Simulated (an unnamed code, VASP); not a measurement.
# One calculation of Rh, two programs

```
CELL_PARAMETERS angstrom
0.00000 -1.87704 -1.87704
-1.87704 0.00000 -1.87704
1.87704 1.87704 -3.75407
ATOMIC_POSITIONS crystal
Rh 0.45627 0.55637 0.50000
Rh 0.04373 0.94363 0.00000
```

Change from the starting cell: mode 4 frozen in at -0.136 Å and mode 5 at +0.000 Å (largest displacements).

Alike in both runs: task single point; functional LDA; k mesh 21 × 21 × 20; occupations gaussian, width 0.15 eV; no spin polarisation.

|  | VASP | unnamed code |
| --- | --- | --- |
| version | VASP 6.6.1 | unnamed code |
| potentials or method | VASP PAW LDA potentials, release 64 (Rh_pv) | scalar-relativistic, plane waves, PAW |
| plane-wave cutoff (eV) | 520 | 420 |
| valence electrons in the cell | 30 | 34 |

|  | VASP | unnamed code | unnamed code less VASP |
| --- | --- | --- | --- |
| gap on the k mesh at the Fermi level (eV) | none | none | - |
| pressure (GPa) | 3.6 | 2.7 | -0.89 |
| traceless stress, the component that is largest in VASP (GPa) | -3.53 | -3.49 | +0.034 |
| rms of the force components (eV/Å) | 0.586 | 0.582 | -0.0036 |

The unnamed code warns that its potentials were made for another functional, while VASP's fit it. LDA's correlation is that of Perdew and Zunger in VASP and of Perdew and Wang (1992) in the unnamed code. Atom by atom the forces differ by 0.004 eV/Å (rms over components). A gap of «none» marks a metal or a gap that the smearing closes. VASP's potentials hold 30 valence electrons a cell and the unnamed code's 34, so a difference there can come from the potentials and not from the codes.

Cost of the runs:

|  | VASP | unnamed code |
| --- | --- | --- |
| wall time | not given | 91 s |
| run on | 4 cores (one MPI rank each) | 2 threads |
| processor | virtual AMD Turin | Arm Neoverse V1 |
| launch command | `mpirun -np 4 vasp_std > vasp.out` | `dft run input.yaml --threads 2 --pin off --max-ram 4096MiB --backend cpu --events-out ev --progress --plain --runs-dir out` |

Each time is that of a single run on a shared host, so it is rough. A time includes anything else that the run computed. The unnamed code was a development build.
